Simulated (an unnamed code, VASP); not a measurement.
**HfW in VASP and in the unnamed code**

The input INCAR:

```
  PREC = Accurate
  ENCUT = 600
  EDIFF = 1E-7
  ISMEAR = 0
  SIGMA = 0.1
  LREAL = F
  LASPH = T
  NELM = 100
  ALGO = Fast
  ISIF = 3
  LWAVE = F
  LCHARG = F
  GGA = PE
  IBRION = 2
  NSW = 90
  EDIFFG = -0.04
```

KPOINTS

```
Automatic mesh
0
Gamma
  6 6 4
```

POSCAR

```
HfW
1.0
    1.9480110451     -5.1324191111      0.0000000000
    1.9480110451      5.1324191111      0.0000000000
    0.0000000000      0.0000000000      3.8794608911
Hf W
2 2
Direct
    0.3544000000      0.6456000000      0.7500000000
    0.6456000000      0.3544000000      0.2500000000
    0.0776000000      0.9224000000      0.7500000000
    0.9224000000      0.0776000000      0.2500000000
```

Input for the unnamed code:

```yaml
crystal:
  lattice:
    - [1.9480110451, -5.1324191111, 0.0]
    - [1.9480110451, 5.1324191111, 0.0]
    - [0.0, 0.0, 3.8794608911]
  atoms:
    - { symbol: Hf, position: [0.3544, 0.6456, 0.75] }
    - { symbol: Hf, position: [0.6456, 0.3544, 0.25] }
    - { symbol: W, position: [0.0776, 0.9224, 0.75] }
    - { symbol: W, position: [0.9224, 0.0776, 0.25] }
basis:
  ecutwfc: 420
kpoints:
  mp_grid: { grid: [6, 6, 4] }
hamiltonian:
  xc: pbe
scf:
  occupations: { method: gaussian, width: 0.1 }
  lower_state_search: "off"
output:
  forces: true
  stress: true
  eigenvalues: true
relax:
  adjacent_minimum: "off"
  f_tol: 0.04
  max_steps: 70
  cell: { stress_tol: 0.4 }
```

Alike in both runs: task relaxation of cell and atoms; functional PBE; k mesh 6 × 6 × 4; occupations gaussian, width 0.1 eV; no spin polarisation.

|  | VASP | unnamed code |
| --- | --- | --- |
| version | VASP 6.6.1 | unnamed code |
| potentials or method | VASP PAW PBE potentials, release 64 (Hf_pv, W_sv) | scalar-relativistic, plane waves, PAW |
| plane-wave cutoff (eV) | 600 | 420 |
| valence electrons in the cell | 48 | 80 |

The unnamed code gave:

- gap on the k mesh at the Fermi level, each at its own relaxed structure (eV): none
- relaxed volume (Å³/atom): 19.63
- relaxed length of the cell vector where the two differ most in proportion (Å): 6.014

Task: Estimate VASP's values.

Result: gap on the k mesh at the Fermi level, each at its own relaxed structure (eV): none; relaxed volume (Å³/atom): 19.61; relaxed length of the cell vector where the two differ most in proportion (Å): 6.010.

A gap of «none» marks a metal or a gap that the smearing closes. VASP's potentials hold 48 valence electrons a cell and the unnamed code's 80, so a difference there can come from the potentials and not from the codes.

The k mesh is coarse, so the values compare programs but aren't converged. Neither program's run includes spin-orbit coupling.
